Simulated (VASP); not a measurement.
# Ti4Pb5O12 (a cell with a defect) in VASP: notebook

Runs on Ti4Pb5O12 (a cell with a defect). Level: PBEsol. Tasks: single point.

All numbers are computed with VASP 6.6.1; they aren't measurements. Logs are shortened: lines on timing, memory, paths and dates and some standing lists are left out, and cuts for length are marked.

### Step 1. The cell of the first run

The cell holds a defect, 21 atoms: a = 6.867 Å, b = 6.867 Å, c = 6.867 Å, α = 109.47°, β = 109.47°, γ = 109.47°.

### Step 2. Single point, PBEsol

The input, INCAR:

```
SYSTEM = Ti4Pb5O12
PREC     = Accurate       ! precision mode
ENCUT    = 520            ! plane-wave cutoff, eV
EDIFF    = 1E-6           ! SCF threshold, eV
ISMEAR   = -1             ! smearing method
SIGMA    = 0.02           ! smearing width, eV
LREAL    = .FALSE.        ! projectors in reciprocal space
LASPH    = .TRUE.         ! aspherical terms in the spheres
NELM     = 120            ! most SCF steps
ALGO     = Normal         ! electronic algorithm
ISIF     = 2              ! what is computed and relaxed
LWAVE    = .FALSE.        ! write WAVECAR
LCHARG   = .FALSE.        ! write CHGCAR
GGA      = PS             ! functional
NBANDS   = 111            ! bands
GGA_COMPAT= .FALSE.
```

The input, KPOINTS:

```
Automatic mesh
0
G
  2 2 2
  0 0 0
```

The input, POSCAR:

```
Ti4Pb5O12
1.0
   -3.9646000000      3.9646000000      3.9646000000
    3.9646000000     -3.9646000000      3.9646000000
    3.9646000000      3.9646000000     -3.9646000000
Ti Pb O
4 5 12
Direct
    0.4993820310      0.4860011098      0.4921934117
    0.0230161933     -0.0172779095      0.5246304797
   -0.0105811431      0.4846138324     -0.0180472179
    0.4907682995     -0.0009963174      0.0143141805
    0.0031655148      0.0048428593      0.0039978812
    0.5488447763      0.5745220199      0.0430055996
    0.5184381779      0.0096604954      0.5071381728
   -0.1775462846      0.4649271049      0.3223654341
    0.1504817636      0.4740957474      0.6568632397
    0.4415073400      0.1972834586      0.2028073450
    0.2334031176      0.4843994350      0.2825757958
    0.2747313726      0.2051531050      0.5222594965
    0.0296625132      0.7623846037      0.2378928517
    0.7699641830      0.0098622812      0.2737476669
    0.7157846945      0.7523709832      0.4935302426
   -0.0124981083      0.2212581345      0.7529006709
    0.7627125057      0.4635398275      0.7237804570
    0.6822251930      0.2109166120     -0.0703601877
    0.5026862735      0.7484613832      0.7806083842
    0.2131993139     -0.0561721233      0.7400368259
    0.2794481158      0.7582732180      0.0497780356
```

Potentials or basis: VASP PAW PBE potentials, release 64 (Ti_sv, Pb_d, O).

The run is started by

```bash
> cat potpaw_PBE.64/Ti_sv/POTCAR potpaw_PBE.64/Pb_d/POTCAR potpaw_PBE.64/O/POTCAR > POTCAR
> mpirun -np 1 vasp_std > vasp.out
```

OUTCAR:

```text
SYSTEM = Ti4Pb5O12
   PREC = Accurate
   ENCUT = 520
   EDIFF = 1E-6
   ISMEAR = -1
   LREAL = .FALSE.
   LASPH = .TRUE.
   NELM = 120
   ISIF = 2
   GGA = PS

 ion  position               nearest neighbor table
   1  0.499  0.486  0.492-  11 1.91  15 1.93  17 2.06  10 2.09  12 2.15  19 2.18   8 2.85   9 2.96
                             7 3.35   5 3.36   6 3.44   6 3.50   5 3.51   7 3.52
   2  0.023  0.983  0.525-  20 1.78  12 1.90  16 2.00  15 2.06  13 2.07  14 2.11   9 2.90   8 2.94
                             6 3.15   5 3.29   7 3.39   7 3.50
   3  0.989  0.485  0.982-  17 1.85  16 1.95  13 1.97  21 2.00  18 2.12  11 2.18   9 2.79   8 2.95
                             7 3.25   5 3.38   6 3.41   5 3.49
   4  0.491  0.999  0.014-  10 1.75  21 1.95  19 1.97  20 1.99  18 2.00  14 2.10   8 2.70   9 3.02
                             6 3.13   7 3.30   5 3.34   5 3.53
   5  0.003  0.005  0.004-  10 2.47  16 2.62  13 2.68  20 2.68  11 2.70  19 2.81  14 2.82  15 2.87
                            12 2.94  21 2.94  18 2.99  17 3.04   2 3.29   4 3.34   1 3.36   3 3.38
   6  0.549  0.575  0.043-  14 2.44  19 2.47  15 2.56  21 2.57   8 2.70  13 2.72   9 2.77  18 2.90
                            12 3.01  17 3.05   4 3.13   2 3.15   3 3.41   1 3.44   1 3.50   5 3.67
   7  0.518  0.010  0.507-  18 2.39  12 2.48  17 2.55  15 2.56  21 2.57  16 2.64  14 2.72  13 2.75
                            10 2.80  11 2.97  19 3.00  20 3.04   3 3.25   4 3.30   1 3.35   2 3.39
   8  0.822  0.465  0.322-  10 2.29  18 2.29  15 2.41  13 2.44   9 2.59   6 2.70   4 2.70   1 2.85
                            11 2.89  14 2.91  17 2.92   2 2.94   3 2.95  20 2.99   7 3.98   5 4.01
   9  0.150  0.474  0.657-  19 2.16  16 2.16  12 2.33  21 2.37   8 2.59   6 2.77   3 2.79  11 2.83
                            17 2.83  14 2.86   2 2.90  20 2.93   1 2.96   4 3.02   7 3.96   5 4.08
  10  0.442  0.197  0.203-   4 1.75   1 2.09   8 2.29   5 2.47   7 2.80
  11  0.233  0.484  0.283-   1 1.91   3 2.18   5 2.70   9 2.83   8 2.89   7 2.97
  12  0.275  0.205  0.522-   2 1.90   1 2.15   9 2.33   7 2.48   5 2.94   6 3.01
  13  0.030  0.762  0.238-   3 1.97   2 2.07   8 2.44   5 2.68   6 2.72   7 2.75
  14  0.770  0.010  0.274-   4 2.10   2 2.11   6 2.44   7 2.72   5 2.82   9 2.86   8 2.91
  15  0.716  0.752  0.494-   1 1.93   2 2.06   8 2.41   7 2.56   6 2.56   5 2.87
  16  0.988  0.221  0.753-   3 1.95   2 2.00   9 2.16   5 2.62   7 2.64
  17  0.763  0.464  0.724-   3 1.85   1 2.06   7 2.55   9 2.83   8 2.92   5 3.04   6 3.05
  18  0.682  0.211  0.930-   4 2.00   3 2.12   8 2.29   7 2.39   6 2.90   5 2.99
  19  0.503  0.748  0.781-   4 1.97   9 2.16   1 2.18   6 2.47   5 2.81   7 3.00
  20  0.213  0.944  0.740-   2 1.78   4 1.99   5 2.68   9 2.93   8 2.99   7 3.04
  21  0.279  0.758  0.050-   4 1.95   3 2.00   9 2.37   6 2.57   7 2.57   5 2.94

  LATTYP: Found a body centered cubic cell.
 ALAT       =     7.9292000000

  Lattice vectors:

 A1 = (  -3.9646000000,   3.9646000000,   3.9646000000)
 A2 = (   3.9646000000,  -3.9646000000,   3.9646000000)
 A3 = (   3.9646000000,   3.9646000000,  -3.9646000000)

Analysis of symmetry for initial positions (statically):
=====================================================================
 Subroutine PRICEL returns:
 Original cell was already a primitive cell.

 Routine SETGRP: Setting up the symmetry group for a
 body centered cubic supercell.

 Subroutine GETGRP returns: Found  1 space group operations
 (whereof  1 operations were pure point group operations)
 out of a pool of 48 trial point group operations.

The static configuration has the point symmetry C_1 .

Analysis of symmetry for dynamics (positions and initial velocities):
=====================================================================
 Subroutine PRICEL returns:
 Original cell was already a primitive cell.

 Routine SETGRP: Setting up the symmetry group for a
 body centered cubic supercell.

 Subroutine GETGRP returns: Found  1 space group operations
 (whereof  1 operations were pure point group operations)
 out of a pool of 48 trial point group operations.

The dynamic configuration has the point symmetry C_1 .

 Subroutine INISYM returns: Found  1 space group operations
 (whereof  1 operations are pure point group operations),
 and found     1 'primitive' translations

----------------------------------------------------------------------------------------

                                     Primitive cell

  volume of cell :     249.2632

  direct lattice vectors                    reciprocal lattice vectors
    -3.964600000  3.964600000  3.964600000     0.000000000  0.126116128  0.126116128
     3.964600000 -3.964600000  3.964600000     0.126116128  0.000000000  0.126116128
     3.964600000  3.964600000 -3.964600000     0.126116128  0.126116128  0.000000000
[... 63 lines left out ...]
     0.063058064  0.000000000  0.063058064     0.000000000  0.500000000  0.000000000
     0.063058064  0.063058064  0.000000000     0.000000000  0.000000000  0.500000000

  Length of vectors
     0.089177569  0.089177569  0.089177569

  Shift w.r.t. Gamma in fractional coordinates (k-lattice)
     0.000000000  0.000000000  0.000000000

 Subroutine IBZKPT returns following result:
 ===========================================

 Found      8 irreducible k-points:

 Following reciprocal coordinates:
            Coordinates               Weight
  0.000000  0.000000  0.000000      1.000000
  0.500000  0.000000  0.000000      1.000000
  0.000000  0.500000  0.000000      1.000000
  0.000000  0.000000  0.500000      1.000000
  0.500000  0.000000  0.500000      1.000000
  0.500000  0.500000  0.000000      1.000000
  0.000000  0.500000  0.500000      1.000000
  0.500000  0.500000  0.500000      1.000000
   k-points           NKPTS =      8   k-points in BZ     NKDIM =      8   number of bands    NBANDS=    111
   number of dos      NEDOS =    301   number of ions     NIONS =     21
   total plane-waves  NPLWV = 157464
   dimension x,y,z NGX =    54 NGY =   54 NGZ =   54
   dimension x,y,z NGXF=   108 NGYF=  108 NGZF=  108
   ions per type =               4   5  12
   NGX,Y,Z   is equivalent  to a cutoff of  13.07, 13.07, 13.07 a.u.
   NGXF,Y,Z  is equivalent  to a cutoff of  26.15, 26.15, 26.15 a.u.
 SYSTEM =  Ti4Pb5O12
   PREC   = accura    normal or accurate (medium, high low for compatibility)
   ISTART =      0    job   : 0-new  1-cont  2-samecut
   ICHARG =      2    charge: 1-file 2-atom 10-const
   ISPIN  =      1    spin polarized calculation?
   LNONCOLLINEAR =      F non collinear calculations
   LSORBIT =      F    spin-orbit coupling
   LASPH  =      T    aspherical Exc in radial PAW
   ENCUT  =  520.0 eV  38.22 Ry    6.18 a.u.  12.77 12.77 12.77*2*pi/ulx,y,z
   NELM   =    120;   NELMIN=  2; NELMDL= -5     # of ELM steps
   EDIFF  = 0.1E-05   stopping-criterion for ELM
   LREAL  =      F    real-space projection
   EDIFFG = 0.1E-04   stopping-criterion for IOM
   NSW    =      0    number of steps for IOM
   IBRION =     -1    ionic relax: 0-MD 1-quasi-New 2-CG
   NFREE  =      0    steps in history (QN), initial steepest desc. (CG)
   ISIF   =      2    stress and relaxation
   ISYM   =      2    0-nonsym 1-usesym 2-fastsym
   POTIM  = 0.5000    time-step for ionic-motion
   TEBEG  =    0.0;   TEEND  =   0.0 temperature during run
   PSTRESS=    0.0 pullay stress
   NELECT =     190.0000    total number of electrons
   NUPDOWN=      -1.0000    fix difference up-down
   EMIN   =  10.00;   EMAX   =-10.00  energy-range for DOS
   EFERMI =   0.00;   METHOD = LEGACY
   ISMEAR =    -1;   SIGMA  =   0.02  broadening in eV -4-tet -1-fermi 0-gaus
   EFERMI_NEDOS =   21; number of points for ismear=-14 and -15
   IALGO  =     38    algorithm
   IMIX   =      4    mixing-type and parameters
     AMIX     =   0.40;   BMIX     =  1.00
     AMIX_MAG =   1.60;   BMIX_MAG =  1.00
  volume/ion in A,a.u.               =      11.87        80.10
  Fermi-wavevector in a.u.,A,eV,Ry     =   1.495455  2.826000 30.427871  2.236385
  Thomas-Fermi vector in A             =   2.607598
   LORBIT       =      0    0 simple, 1 ext, 2 COOP (PROOUT), +10 PAW based schemes
   GGA     = PS    functional components
   LHFCALC =     F    Hartree Fock is set to
   AEXX    =    0.0000 exact exchange contribution
   IVDW    =     0    specifies the selected vdW correction
   LEPSILON=     F    determine dielectric tensor
   LRPA    =     F    only Hartree local field effects (RPA)
 non-spin polarized calculation
  energy-cutoff  :      520.00
  volume of cell :      249.26
 maximum number of plane-waves:      6724
 NGX is ok and might be reduce to    54

 number of electron     190.0000006 magnetization

 Free energy of the ion-electron system (eV)
  ---------------------------------------------------
  ext. energy  EPLUGINS =         0.00000000
  ---------------------------------------------------
  free energy    TOTEN  =      -152.82770049 eV

  energy without entropy =     -152.81867870  energy(sigma->0) =     -152.82318960

 E-fermi :   9.4121     XC(G=0): -12.1888

 val. band max:        9.3769671591   @ k =   0.5000   0.5000   0.5000
 cond. band min:       9.4444420762   @ k =   0.5000   0.0000   0.0000
 fundamental gap:      0.0674749171
 Fermi energy:         9.4120715002

 k-point     1 :       0.0000    0.0000    0.0000
  band No.  band energies     occupation
      1     -48.8125      2.00000
      2     -48.7914      2.00000
      3     -48.6862      2.00000
      4     -48.6750      2.00000
      5     -25.3795      2.00000
      6     -25.2589      2.00000
[... 869 lines left out ...]
    106      11.0598      0.00000
    107      11.1763      0.00000
 [bands above 107 left out]

------------------------ aborting loop because EDIFF is reached ----------------------------------------

  FORCE on cell =-STRESS in cart. coord.  units (eV):
  Direction    XX          YY          ZZ          XY          YZ          ZX
  --------------------------------------------------------------------------------------
  -------------------------------------------------------------------------------------
  Total       30.0500308     31.7113098     29.9980814     -0.5031911     -0.1318927      1.3829901
  in kB      193.1511877    203.8293133    192.8172748     -3.2343383     -0.8477608      8.8893812
  external PRESSURE =     196.5992586 kB  Pullay stress =       0.0000000 kB

 VOLUME and BASIS-vectors are now :
 -----------------------------------------------------------------------------
  energy-cutoff  :      520.00
  volume of cell :      249.26
      direct lattice vectors                 reciprocal lattice vectors
    -3.964600000  3.964600000  3.964600000     0.000000000  0.126116128  0.126116128
     3.964600000 -3.964600000  3.964600000     0.126116128  0.000000000  0.126116128
     3.964600000  3.964600000 -3.964600000     0.126116128  0.126116128  0.000000000

 POSITION                                       TOTAL-FORCE (eV/Angst)
 -----------------------------------------------------------------------------------
      1.89830      2.00440      1.95530         1.263762     -0.671287     -0.843894
      5.88480     -1.72490      1.90740        -0.467546     -1.278744      0.320874
      1.89170      5.89440      1.95090         1.512844      1.013563     -0.338059
      2.07170     -1.95820      5.84960        -3.929477      0.170346     -0.226611
      0.02250      0.00920      0.01590         0.349854     -0.017833     -0.412774
      0.27230      0.06870      4.28320         0.324824     -0.562526      0.380785
[... 13 lines left out ...]
      5.83060      0.03730      1.65320        -0.040239      0.815401     -0.598127
      2.09570     -1.70100      3.91680        -1.004584     -0.137342     -0.421804
 -----------------------------------------------------------------------------------
    total drift:                                0.000502      0.000827      0.000015

  FREE ENERGIE OF THE ION-ELECTRON SYSTEM (eV)
  ---------------------------------------------------
  free  energy   TOTEN  =      -152.8277004914 eV

  energy  without entropy=     -152.8186787027  energy(sigma->0) =     -152.82318960
```

Wall time 9.5 min (1 thread of Oxide Virtual Turin-like, shared host); peak memory 0.46 GiB.

What came out:

```
Free energy            : -152.8277 eV
Pressure               : 19.7 GPa
Largest force          : 4.128 eV/Å
Band gap on the k mesh : zero (bands 95 and 96 overlap by 0.30 eV)
```

Forces on the atoms (eV/Å):
```
Ti   1.264 -0.671 -0.844
Ti  -0.468 -1.279  0.321
Ti   1.513  1.014 -0.338
Ti  -3.929  0.170 -0.227
Pb   0.350 -0.018 -0.413
Pb   0.325 -0.563  0.381
Pb  -0.273  0.063 -0.756
Pb  -0.017  1.477  1.497
Pb  -0.782 -1.673  0.576
O    4.107 -0.357 -0.206
O   -0.992 -0.229 -0.412
O    0.656 -0.277  1.228
O    0.126 -0.758 -1.082
O   -0.201 -1.018  0.242
O    0.204  0.453 -0.647
O   -0.201  1.894 -1.446
O    0.628 -1.216  0.783
O    0.304  1.048  0.530
O   -1.568  1.261  1.831
O   -0.040  0.815 -0.598
O   -1.005 -0.137 -0.422
```

Levels at points of the mesh, in eV from the Fermi level:
| k point | band 93 | band 94 | band 95 | band 96 | band 97 | band 98 |
| --- | --- | --- | --- | --- | --- | --- |
| (0.00, 0.00, 0.00) | -2.57 | -1.26 | -0.34 | -0.23 | -0.12 | 0.86 |
| (0.50, 0.00, 0.00) | -2.61 | -0.86 | 0.03 | 0.30 | 0.32 | 0.59 |
| (0.00, 0.50, 0.00) | -2.60 | -1.58 | -0.04 | 0.49 | 0.58 | 0.62 |
| (0.00, 0.00, 0.50) | -2.65 | -1.07 | 0.06 | 0.23 | 0.49 | 0.56 |
| (0.50, 0.00, 0.50) | -2.56 | -1.43 | 0.07 | 0.30 | 0.43 | 0.64 |
| (0.50, 0.50, 0.00) | -2.76 | -1.00 | -0.12 | 0.14 | 0.40 | 0.54 |
| (0.00, 0.50, 0.50) | -2.70 | -0.91 | -0.14 | 0.29 | 0.32 | 0.55 |
| (0.50, 0.50, 0.50) | -1.92 | -1.73 | -0.28 | -0.04 | 0.06 | 0.45 |

Caveat: the k points lie up to 0.56 Å⁻¹ apart; the PAW data sets were made with another functional, which shifts forces and pressure a little; spin-orbit coupling is left out, which moves the levels of the heavy elements; semilocal functionals often make such compounds metallic where correlation or magnetic order opens a gap, which also shifts bond lengths.

(Part 1 of 2 ends here.)

The gap in the log of VASP goes by the Fermi energy; the results here count the filled bands.